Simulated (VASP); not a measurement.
Write the native input for VASP 6.6.1 that does the following.

| Property | Result |
| --- | --- |
| Task | single point |
| Functional | PBE |
| Potentials or basis | VASP PAW PBE potentials, release 64 (Si, Mo_sv) |
| Cutoff | 520 eV |
| k mesh | 6 × 6 × 2 |
| Occupations | gaussian, width 0.2 eV |
| Spin | no spin polarisation |
| Dipole correction | no |
| Further INCAR settings | ALGO = Fast; EDIFF = 1e-07; NBANDS = 46 |

The structure of SiMo5 lies in POSCAR:

```
SiMo5
1.0
    1.5928239272     -2.2318258887      0.0000000000
    1.5928239272      2.2318258887      0.0000000000
    0.0000000000      0.0000000000     12.9164980618
Si Mo
1 5
Direct
    0.0000000000      0.0000000000      0.0000000000
    0.0000000000      0.0000000000      0.6727537700
    0.5000000000      0.5000000000      0.8454013444
    0.5000000000      0.5000000000      0.5000000000
    0.5000000000      0.5000000000      0.1545986556
    0.0000000000      0.0000000000      0.3272462300
```

These files were run (other wordings do the same):

INCAR

```
SYSTEM = SiMo5
PREC     = Accurate       ! precision mode
ENCUT    = 520            ! plane-wave cutoff, eV
EDIFF    = 1E-7           ! SCF threshold, eV
ISMEAR   = 0              ! smearing method
SIGMA    = 0.2            ! smearing width, eV
LREAL    = .False.        ! projectors in reciprocal space
LASPH    = .True.         ! aspherical terms in the spheres
NELM     = 60             ! most SCF steps
ALGO     = Fast           ! electronic algorithm
ISIF     = 2              ! what is computed and relaxed
LWAVE    = .False.        ! write WAVECAR
LCHARG   = .False.        ! write CHGCAR
GGA      = PE             ! functional
NBANDS   = 46             ! bands
```

KPOINTS

```
regular mesh
0
Gamma
  6 6 2
  0 0 0
```

Potentials or basis: VASP PAW PBE potentials, release 64 (Si, Mo_sv).

Command:

```console
$ cat potpaw_PBE.64/Si/POTCAR potpaw_PBE.64/Mo_sv/POTCAR > POTCAR
$ mpirun -np 1 vasp_std > vasp.out
```

It gave:

| Property | Result |
| --- | --- |
| Pressure | 0.3 GPa |
| Largest force | 0.022 eV/Å |
| Band gap on the k mesh | zero (bands 37 and 38 overlap by 1.94 eV) |

Caveat: the k points lie up to 0.40 Å⁻¹ apart, too coarse for converged energies and pressures of a metal.

Run time: 68 s on 1 thread of Intel(R) Xeon(R) 6975P-C (Granite Rapids), on a shared host, peak memory 0.23 GiB.
